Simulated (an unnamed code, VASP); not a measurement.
**RbCl in VASP and in the unnamed code**

INCAR

```
SYSTEM = RbCl
ALGO = Normal ; EDIFF = 1E-6
ENCUT = 500 ; GGA = CA
GGA_COMPAT = .False. ; ISIF = 2
ISMEAR = 0 ; LASPH = .True.
LCHARG = .False. ; LREAL = .False.
LWAVE = .False. ; NBANDS = 15
NELM = 120 ; PREC = Accurate
SIGMA = 0.01
```

Contents of KPOINTS:

```
k-points
0
Gamma
  6 6 6
  0 0 0
```

The input POSCAR:

```
RbCl
1.0
    0.0000000000      3.3057261382      3.3057261382
    3.3057261382      0.0000000000      3.3057261382
    3.3057261382      3.3057261382      0.0000000000
Rb Cl
1 1
Direct
    0.0000000000      0.0000000000      0.0000000000
    0.5000000000      0.5000000000      0.5000000000
```

Input for the unnamed code:

```yaml
crystal:
  lattice:
    - [0.0, 3.3057261382, 3.3057261382]
    - [3.3057261382, 0.0, 3.3057261382]
    - [3.3057261382, 3.3057261382, 0.0]
  atoms:
    - { symbol: Rb, position: [0.0, 0.0, 0.0] }
    - { symbol: Cl, position: [0.5, 0.5, 0.5] }
kpoints:
  mp_grid: { grid: [6, 6, 6] }
  band_path:
    path:
      - [0.0, 0.0, 0.0]
      - [0.5, 0.0, 0.5]
      - [0.625, 0.25, 0.625]
      - [0.375, 0.375, 0.75]
      - [0.5, 0.5, 0.5]
      - [0.5, 0.25, 0.75]
    npoints: 1
hamiltonian:
  xc: lda
scf:
  occupations: { method: fixed }
  n_extra_bands: 4
output:
  forces: true
  stress: true
  eigenvalues: true
```

Alike in both runs: task single point; functional LDA; k mesh 6 × 6 × 6; no spin polarisation.

```csv
,VASP,unnamed code
version,VASP 6.6.1,unnamed code
potentials or method,"VASP PAW LDA potentials, release 64 (Rb_sv, Cl)","plane waves, PAW"
plane-wave cutoff (eV),500,420
occupations,"gaussian, width 0.01 eV",fixed
valence electrons in the cell,16,16
```

|  | VASP | unnamed code | unnamed code less VASP |
| --- | --- | --- | --- |
| gap on the k mesh at the Fermi level (eV) | 4.52 | 4.51 | -0.007 |
| pressure (GPa) | -1.8 | -1.8 | -0.01 |

LDA's correlation is that of Perdew and Zunger in VASP and of Perdew and Wang (1992) in the unnamed code.

Time and hardware:

- unnamed code: 0.64 s of wall time on 2 threads (processor not recorded), started by `dft run input.yaml --threads 2 --pin off --max-ram 2211MiB --backend cpu --events-out ev --progress --plain --runs-dir out`.

Each time is that of a single run on a shared host, so it is rough. A run may also have computed things that aren't shown. The unnamed code was a development build.
